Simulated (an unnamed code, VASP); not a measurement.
**Two plane-wave programs on Te2Mo**

```
Te Mo
1.0
     3.50388    0.00000    0.00000
    -1.75194    3.03445    0.00000
     0.00000    0.00000   24.76772
Te Mo
4 2
Direct
  0.33333 0.66667 0.18169
  0.33333 0.66667 0.32841
  0.50000 0.66667 0.47577
  0.50000 0.66667 0.62249
  0.66667 0.33333 0.25505
  0.16667 0.00000 0.54913
```

Alike in both runs: task single point; functional PBE; dispersion D3(BJ); k mesh 9 × 9 × 1; occupations gaussian, width 0.05 eV; no spin polarisation.

```csv
,VASP,unnamed code
version,VASP 6.6.1,unnamed code
potentials or method,"VASP PAW PBE potentials, release 64 (Te, Mo_sv)","scalar-relativistic, plane waves, PAW"
plane-wave cutoff (eV),520,420
valence electrons in the cell,52,92
```

```tsv
	VASP	unnamed code	unnamed code less VASP
gap on the k mesh at the Fermi level (eV)	1.11	1.10	-0.004
least direct gap on the mesh (eV)	1.17	1.17	0.000
rms of the force components (eV/Å)	0.046	0.050	+0.0043
```

VASP's potentials hold 52 valence electrons a cell and the unnamed code's 92, so a difference there can come from the potentials and not from the codes. The unnamed code's warnings: xc potential rough in thin density.

Spin-orbit coupling is off throughout.

Run times:

- unnamed code: 76 s of wall time on 2 threads of an Arm Neoverse N1, started by `dft run input.yaml --threads 2 --pin off --max-ram 6144MiB --backend cpu --events-out ev --progress --plain --runs-dir out`.

Each run was timed once on a shared host, so it is rough. A run may also have computed things that aren't shown. The unnamed code was a development build.
